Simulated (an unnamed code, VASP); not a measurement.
N: VASP beside the unnamed code

```
CELL_PARAMETERS angstrom
5.67603 0.00000 0.00000
0.00000 5.67603 0.00000
0.00000 0.00000 5.67603
ATOMIC_POSITIONS crystal
N 0.05607 0.05607 0.05607
N 0.44393 0.94393 0.55607
N 0.55607 0.44393 0.94393
N 0.94393 0.55607 0.44393
N 0.94403 0.94403 0.94403
N 0.55597 0.05597 0.44403
N 0.44403 0.55597 0.05597
N 0.05597 0.44403 0.55597
```

Alike in both runs: functional PBE; dispersion D3(BJ); k mesh 4 × 4 × 4; occupations gaussian, width 0.02 eV; no spin polarisation.

The unnamed code relaxed the structure, and its values are those at the end. VASP's run is a single point on that final structure, the one shown.

|  | VASP | unnamed code |
| --- | --- | --- |
| version | VASP 6.6.1 | unnamed code |
| potentials or method | VASP PAW PBE potentials, release 64 (N_h) | scalar-relativistic, plane waves, PAW |
| plane-wave cutoff (eV) | 1330 | 420 |
| valence electrons in the cell | 40 | 40 |

```csv
,VASP,unnamed code,unnamed code less VASP
gap on the k mesh at the Fermi level (eV),7.42,7.42,-0.006
least direct gap on the mesh (eV),7.45,7.44,-0.006
pressure (GPa),-0.1,0.0,+0.07
rms of the force components (eV/Å),0.032,0.002,-0.0300
```

Time and hardware:

|  | VASP | unnamed code |
| --- | --- | --- |
| wall time | not given | 12 s |
| run on | 1 core | 2 threads |
| processor | Intel Xeon 6975P-C (Granite Rapids) | Intel Xeon 6975P-C (Granite Rapids) |
| launch command | `mpirun -np 1 vasp_std > vasp.out` | `dft run input.yaml --threads 2 --pin off --max-ram 5120MiB --backend cpu --events-out ev --progress --plain --runs-dir out` |

Each run was timed once on a host shared with other jobs, which can slow it. The unnamed code's time covers its whole relaxation, of 10 steps. The unnamed code was a development build. These times show the scale of the cost.
